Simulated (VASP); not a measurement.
# Li (Im-3m) in VASP: single point with LDA

Aim: the single point of Li with LDA.

All numbers are computed with VASP 6.6.1; they aren't measurements. Logs are shortened: lines on timing, memory, paths and dates and some standing lists are left out, and cuts for length are marked.

### 1 The cell of the first run

The structure is cubic, space group Im-3m (No. 229). The conventional cell has a = 3.362 Å, b = 3.362 Å, c = 3.362 Å, α = 90.00°, β = 90.00°, γ = 90.00°. Li (site symmetry m-3m) has 14 Li at 2.91 to 3.36 Å within 3.8 Å.

### 2 Single point, LDA

The input, INCAR:

```
PREC = Accurate ; ENCUT = 750
EDIFF = 1E-6 ; ISMEAR = 1
SIGMA = 0.1 ; LREAL = F
LASPH = T ; NELM = 120
ALGO = Normal ; ISIF = 2
LWAVE = F ; LCHARG = F
NBANDS = 10 ; GGA_COMPAT = F
```

The input, KPOINTS:

```
regular mesh
0
Gamma
  20 20 20
```

The input, POSCAR:

```
Li
1.0
    3.3622172864      0.0000000000      0.0000000000
    0.0000000000      3.3622172864      0.0000000000
    0.0000000000      0.0000000000      3.3622172864
Li
2
Direct
    0.0000000000      0.0000000000      0.0000000000
    0.5000000000      0.5000000000      0.5000000000
```

Potentials or basis: VASP PAW LDA potentials, release 64 (Li_sv).

Launch:

```console
cat potpaw_LDA.64/Li_sv/POTCAR > POTCAR
mpirun -np 1 vasp_std > vasp.out
```

OUTCAR:

```text
PREC = Accurate
   ENCUT = 750
   EDIFF = 1E-6
   ISMEAR = 1
   LREAL = F
   LASPH = T
   NELM = 120
   ISIF = 2

 ion  position               nearest neighbor table
   1  0.000  0.000  0.000-
   2  0.500  0.500  0.500-

  LATTYP: Found a simple cubic cell.
 ALAT       =     3.3622172864

  Lattice vectors:

 A1 = (   3.3622172864,   0.0000000000,   0.0000000000)
 A2 = (   0.0000000000,   3.3622172864,   0.0000000000)
 A3 = (   0.0000000000,   0.0000000000,   3.3622172864)

Analysis of symmetry for initial positions (statically):
=====================================================================
 Subroutine PRICEL returns following result:

  LATTYP: Found a body centered cubic cell.
 ALAT       =     3.3622172864

  Lattice vectors:

 A1 = (   1.6811086432,   1.6811086432,  -1.6811086432)
 A2 = (  -1.6811086432,   1.6811086432,   1.6811086432)
 A3 = (   1.6811086432,  -1.6811086432,   1.6811086432)

   2 primitive cells build up your supercell.

 Routine SETGRP: Setting up the symmetry group for a
 simple cubic supercell.

 Subroutine GETGRP returns: Found 48 space group operations
 (whereof 48 operations were pure point group operations)
 out of a pool of 48 trial point group operations.

The static configuration has the point symmetry O_h .

Analysis of symmetry for dynamics (positions and initial velocities):
=====================================================================
 Subroutine PRICEL returns following result:

  LATTYP: Found a body centered cubic cell.
 ALAT       =     3.3622172864

  Lattice vectors:

 A1 = (   1.6811086432,   1.6811086432,  -1.6811086432)
 A2 = (  -1.6811086432,   1.6811086432,   1.6811086432)
 A3 = (   1.6811086432,  -1.6811086432,   1.6811086432)

   2 primitive cells build up your supercell.

 Routine SETGRP: Setting up the symmetry group for a
 simple cubic supercell.

 Subroutine GETGRP returns: Found 48 space group operations
 (whereof 48 operations were pure point group operations)
 out of a pool of 48 trial point group operations.

The dynamic configuration has the point symmetry O_h .

 Subroutine INISYM returns: Found 48 space group operations
 (whereof 48 operations are pure point group operations),
 and found     2 'primitive' translations

----------------------------------------------------------------------------------------

                                     Primitive cell

  volume of cell :      19.0041

  direct lattice vectors                    reciprocal lattice vectors
     1.681108643  1.681108643 -1.681108643     0.297422776  0.297422776  0.000000000
    -1.681108643  1.681108643  1.681108643    -0.000000000  0.297422776  0.297422776
     1.681108643 -1.681108643  1.681108643     0.297422776  0.000000000  0.297422776

  length of vectors
     2.911765583  2.911765583  2.911765583     0.420619324  0.420619324  0.420619324

  position of ions in fractional coordinates (direct lattice)
     0.000000000  0.000000000  0.000000000

  ion indices of the primitive-cell ions
   primitive index   ion index
                 1           1

----------------------------------------------------------------------------------------

 KPOINTS: regular mesh

Automatic generation of k-mesh.
 Grid dimensions read from file:
 generate k-points for:   20   20   20

 Generating k-lattice:

  Cartesian coordinates                     Fractional coordinates (reciprocal lattice)
     0.014871139  0.000000000  0.000000000     0.050000000  0.000000000  0.000000000
     0.000000000  0.014871139  0.000000000     0.000000000  0.050000000  0.000000000
     0.000000000  0.000000000  0.014871139     0.000000000  0.000000000  0.050000000

  Length of vectors
     0.014871139  0.014871139  0.014871139

  Shift w.r.t. Gamma in fractional coordinates (k-lattice)
     0.000000000  0.000000000  0.000000000

 Subroutine IBZKPT returns following result:
 ===========================================

 Found    286 irreducible k-points:

 Following reciprocal coordinates:
            Coordinates               Weight
  0.000000  0.000000  0.000000      1.000000
  0.050000  0.000000  0.000000      6.000000
  0.100000  0.000000  0.000000      6.000000
  0.150000  0.000000  0.000000      6.000000
  0.200000  0.000000  0.000000      6.000000
  0.250000  0.000000  0.000000      6.000000
[... 16 lines left out ...]
  0.150000  0.100000  0.000000     24.000000
  0.200000  0.100000  0.000000     24.000000
 [... further k-points ...]
   k-points           NKPTS =    286   k-points in BZ     NKDIM =    286   number of bands    NBANDS=     10
   number of dos      NEDOS =    301   number of ions     NIONS =      2
   total plane-waves  NPLWV =  27000
   dimension x,y,z NGX =    30 NGY =   30 NGZ =   30
   dimension x,y,z NGXF=    60 NGYF=   60 NGZF=   60
   ions per type =               2
   NGX,Y,Z   is equivalent  to a cutoff of  14.83, 14.83, 14.83 a.u.
   NGXF,Y,Z  is equivalent  to a cutoff of  29.67, 29.67, 29.67 a.u.
 SYSTEM =  unknown system
   PREC   = accura    normal or accurate (medium, high low for compatibility)
   ISTART =      0    job   : 0-new  1-cont  2-samecut
   ICHARG =      2    charge: 1-file 2-atom 10-const
   ISPIN  =      1    spin polarized calculation?
   LNONCOLLINEAR =      F non collinear calculations
   LSORBIT =      F    spin-orbit coupling
   LASPH  =      T    aspherical Exc in radial PAW
   ENCUT  =  750.0 eV  55.12 Ry    7.42 a.u.   7.51  7.51  7.51*2*pi/ulx,y,z
   NELM   =    120;   NELMIN=  2; NELMDL= -5     # of ELM steps
   EDIFF  = 0.1E-05   stopping-criterion for ELM
   LREAL  =      F    real-space projection
   EDIFFG = 0.1E-04   stopping-criterion for IOM
   NSW    =      0    number of steps for IOM
   IBRION =     -1    ionic relax: 0-MD 1-quasi-New 2-CG
   NFREE  =      0    steps in history (QN), initial steepest desc. (CG)
   ISIF   =      2    stress and relaxation
   ISYM   =      2    0-nonsym 1-usesym 2-fastsym
   POTIM  = 0.5000    time-step for ionic-motion
   TEBEG  =    0.0;   TEEND  =   0.0 temperature during run
   PSTRESS=    0.0 pullay stress
   NELECT =       6.0000    total number of electrons
   NUPDOWN=      -1.0000    fix difference up-down
   EMIN   =  10.00;   EMAX   =-10.00  energy-range for DOS
   EFERMI =   0.00;   METHOD = LEGACY
   ISMEAR =     1;   SIGMA  =   0.10  broadening in eV -4-tet -1-fermi 0-gaus
   EFERMI_NEDOS =   21; number of points for ismear=-14 and -15
   IALGO  =     38    algorithm
   IMIX   =      4    mixing-type and parameters
     AMIX     =   0.40;   BMIX     =  1.00
     AMIX_MAG =   1.60;   BMIX_MAG =  1.00
  volume/ion in A,a.u.               =      19.00       128.25
  Fermi-wavevector in a.u.,A,eV,Ry     =   0.884775  1.671982 10.651003  0.782827
  Thomas-Fermi vector in A             =   2.005720
   LORBIT       =      0    0 simple, 1 ext, 2 COOP (PROOUT), +10 PAW based schemes
   GGA     = CA    functional components
   LHFCALC =     F    Hartree Fock is set to
   AEXX    =    0.0000 exact exchange contribution
   IVDW    =     0    specifies the selected vdW correction
   LEPSILON=     F    determine dielectric tensor
   LRPA    =     F    only Hartree local field effects (RPA)
 non-spin polarized calculation
 Methfessel and Paxton  Order N= 1 SIGMA  =   0.10
  energy-cutoff  :      750.00
  volume of cell :       38.01
 maximum number of plane-waves:      1800
   NGX = 15   NGY = 15   NGZ = 15

 number of electron       5.9999987 magnetization

 Free energy of the ion-electron system (eV)
  ---------------------------------------------------
  ext. energy  EPLUGINS =         0.00000000
  ---------------------------------------------------
  free energy    TOTEN  =        -4.08861221 eV

  energy without entropy =       -4.08815167  energy(sigma->0) =       -4.08845870

 E-fermi :   0.8144     XC(G=0):  -7.3082

 val. band max:        0.7927481917   @ k =   0.4000   0.0500   0.0500
 cond. band min:       0.8144775404   @ k =   0.4000   0.4000   0.2500
 fundamental gap:      0.0217293488
 Fermi energy:         0.8144281456

 k-point     1 :       0.0000    0.0000    0.0000
  band No.  band energies     occupation
      1     -44.7281      2.00000
      2     -44.6817      2.00000
      3      -2.7989      2.00000
      4       6.4525      0.00000
      5       6.4525      0.00000
      6       6.4525      0.00000
      7       8.9281      0.00000
      8       8.9281      0.00000
      9      15.7829      0.00000
     10      15.8079      0.00000

 k-point     2 :       0.0500    0.0000    0.0000
  band No.  band energies     occupation
      1     -44.7278      2.00000
      2     -44.6819      2.00000
      3      -2.7747      2.00000
      4       6.0692      0.00000
      5       6.4843      0.00000
      6       6.4843      0.00000
      7       8.9613      0.00000
      8       9.3610      0.00000
      9      15.2077      0.00000
     10      15.6737      0.00000

 k-point     3 :       0.1000    0.0000    0.0000
  band No.  band energies     occupation
      1     -44.7267      2.00000
      2     -44.6826      2.00000
      3      -2.7031      2.00000
      4       5.2966      0.00000
      5       6.5798      0.00000
      6       6.5798      0.00000
      7       9.0610      0.00000
      8      10.2759      0.00000
      9      15.2541      0.00000
     10      15.2850      0.00000
[... 248 lines left out ...]
 k-point    23 :       0.1500    0.1000    0.0000
  band No.  band energies     occupation
      1     -44.7239      2.00000
      2     -44.6846      2.00000
      3      -2.4888      2.00000
      4       4.3963      0.00000
      5       5.8705      0.00000
      6       6.8655      0.00000
      7      10.1899      0.00000
      8      11.7554      0.00000
      9      13.8408      0.00000
     10      14.5232      0.00000

 k-point    24 :       0.2000    0.1000    0.0000
  band No.  band energies     occupation
      1     -44.7217      2.00000
      2     -44.6861      2.00000
      3      -2.3211      2.00000
      4       3.6295      0.00000
      5       6.0426      0.00000
      6       7.0873      0.00000
      7      10.4645      0.00000
      8      12.7418      0.00000
      9      13.0623      0.00000
     10      13.9253      0.00000

 [... further k-points ...]

------------------------ aborting loop because EDIFF is reached ----------------------------------------

  FORCE on cell =-STRESS in cart. coord.  units (eV):
  Direction    XX          YY          ZZ          XY          YZ          ZX
  --------------------------------------------------------------------------------------
  -------------------------------------------------------------------------------------
  Total       -0.0353707     -0.0353707     -0.0353707      0.0000000      0.0000000     -0.0000000
  in kB       -1.4909960     -1.4909960     -1.4909960      0.0000000      0.0000000     -0.0000000
  external PRESSURE =      -1.4909960 kB  Pullay stress =       0.0000000 kB

 VOLUME and BASIS-vectors are now :
 -----------------------------------------------------------------------------
  energy-cutoff  :      750.00
  volume of cell :       38.01
      direct lattice vectors                 reciprocal lattice vectors
     3.362217286  0.000000000  0.000000000     0.297422776  0.000000000  0.000000000
     0.000000000  3.362217286  0.000000000     0.000000000  0.297422776  0.000000000
     0.000000000  0.000000000  3.362217286     0.000000000  0.000000000  0.297422776

 POSITION                                       TOTAL-FORCE (eV/Angst)
 -----------------------------------------------------------------------------------
      0.00000      0.00000      0.00000        -0.000000     -0.000000     -0.000000
      1.68111      1.68111      1.68111         0.000000      0.000000      0.000000
 -----------------------------------------------------------------------------------
    total drift:                                0.000000      0.000000      0.000000

  FREE ENERGIE OF THE ION-ELECTRON SYSTEM (eV)
  ---------------------------------------------------
  free  energy   TOTEN  =        -4.0886122120 eV

  energy  without entropy=       -4.0881516652  energy(sigma->0) =       -4.08845870
```

Wall time 84 s (1 thread of Intel Xeon 8481C, shared host); peak memory 0.24 GiB.

Results:

* Free energy: -4.0886 eV
* Pressure: -0.1 GPa
* Band gap on the k mesh: zero (bands 3 and 4 overlap by 4.63 eV)

The gap in the log of VASP goes by the Fermi energy; the results here count the filled bands.